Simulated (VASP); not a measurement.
A run of VASP 6.6.1 is set up as follows.

POSCAR

```
Hf8O17
1.0
    0.0000000000      5.0697034800      5.1017273300
    5.2943205200      0.0000000000      5.1017273300
    5.2943205200      5.0697034800      0.0000000000
Hf O
8 17
Direct
    0.2730926800      0.0181720900      0.0292284300
    0.7630909100      0.4942188300      0.4907829100
    0.3312084000      0.4863030800      0.9577076600
    0.7922978700      1.0090955600      0.4861984400
    0.2624433100      0.0190125500      0.5146956000
    0.7741686100      0.5592498200     -0.0219496400
    0.2696007500      0.4771388600      0.4727560900
    0.8032294200      1.0176382300      0.9706621900
    0.1015939500      0.3574396700     -0.0190986700
    0.5133863100      0.7451644000      0.6184169600
    0.4531923600      0.4186902200      0.6568846700
    0.9455043700      0.9622308600      0.1805064000
    0.1218748600      0.4076324300      0.3275550400
    0.6189107700      0.9088431000      0.8306680800
    0.3955893000      0.6342535100      0.1217115300
    0.8892345600      0.1397815800      0.6224834200
    0.1853432800      0.8730674600      0.3870713000
    0.6891729600      0.3662178100      0.9009804000
    0.4412928400      0.1190857300      0.1135618200
    0.9324700200      0.6236898800      0.6166172700
    0.1648432000      0.1464065000      0.7566784400
    0.7293763700      0.7211549600      0.1909602600
    0.0901225300      0.7749561900      0.8516480700
    0.4945762600      0.1680944800      0.4215073400
    0.7592796700      0.3415015700      0.3011686400
```

INCAR.step1

```
PREC     = Accurate       # precision mode
ENCUT    = 580            # plane-wave cutoff, eV
ISMEAR   = -1             # smearing method
SIGMA    = 0.01           # smearing width, eV
LREAL    = False          # projectors in reciprocal space
LASPH    = True           # aspherical terms in the spheres
NELM     = 120            # most SCF steps
NELECT   = 184.0        
NBANDS   = 109            # bands
GGA      = PE             # functional
ALGO     = Normal         # electronic algorithm
EDIFF    = 1E-5           # SCF threshold, eV
LWAVE    = True           # write WAVECAR
LCHARG   = False          # write CHGCAR
GGA_COMPAT= False
```

File INCAR.step2:

```
PREC     = Accurate       # precision mode
ENCUT    = 580            # plane-wave cutoff, eV
EDIFF    = 1E-6           # SCF threshold, eV
ISMEAR   = -1             # smearing method
SIGMA    = 0.01           # smearing width, eV
LREAL    = False          # projectors in reciprocal space
LASPH    = True           # aspherical terms in the spheres
NELM     = 120            # most SCF steps
ALGO     = Normal         # electronic algorithm
ISIF     = 2              # what is computed and relaxed
LWAVE    = False          # write WAVECAR
LCHARG   = False          # write CHGCAR
METAGGA  = R2SCAN         # meta-GGA
LMIXTAU  = True         
NELECT   = 184.0        
NBANDS   = 109            # bands
ISTART   = 1            
GGA_COMPAT= False
```

The input KPOINTS:

```
Automatic mesh
0
Gamma
  1 1 1
  0.25 0.25 0.25
```

Potentials or basis: VASP PAW PBE potentials, release 64 (Hf_pv, O).

Command:

```bash
$ cat potpaw_PBE.64/Hf_pv/POTCAR potpaw_PBE.64/O/POTCAR > POTCAR
$ cp INCAR.step1 INCAR
$ mpirun -np 1 vasp_std > vasp.out
$ cp INCAR.step2 INCAR
$ mpirun -np 1 vasp_std > vasp.out
```

Task: Predict the largest force.

Result: 0.328 eV/Å.

Forces on the atoms (eV/Å):
```
Hf   0.099 -0.058 -0.019
Hf  -0.034 -0.189  0.004
Hf  -0.099 -0.031 -0.160
Hf   0.081 -0.098  0.296
Hf   0.138  0.099  0.123
Hf  -0.120  0.196 -0.196
Hf  -0.052  0.075  0.047
Hf  -0.047  0.301 -0.015
O    0.010  0.075  0.095
O   -0.064 -0.179 -0.109
O   -0.008 -0.213 -0.065
O    0.105 -0.307 -0.051
O    0.050  0.129 -0.029
O   -0.041  0.105  0.026
O    0.158 -0.017  0.065
O   -0.016  0.053 -0.157
O    0.110 -0.051  0.135
O    0.003  0.009 -0.133
O    0.027 -0.209  0.074
O   -0.021 -0.011  0.102
O   -0.195  0.190 -0.019
O   -0.103 -0.083  0.052
O   -0.056  0.119  0.157
O   -0.079  0.010 -0.226
O    0.153  0.085  0.003
```

Caveat: the cell carries a net charge on a neutralising background, which shifts energy and pressure; the PAW data sets were made with another functional, which shifts forces and pressure a little.

Cost: the r2SCAN single point behind this (25 atoms in its input) took 30 min (wall time) on one MPI rank of AMD EPYC 7R13. The host was shared with other jobs, which can slow a run.
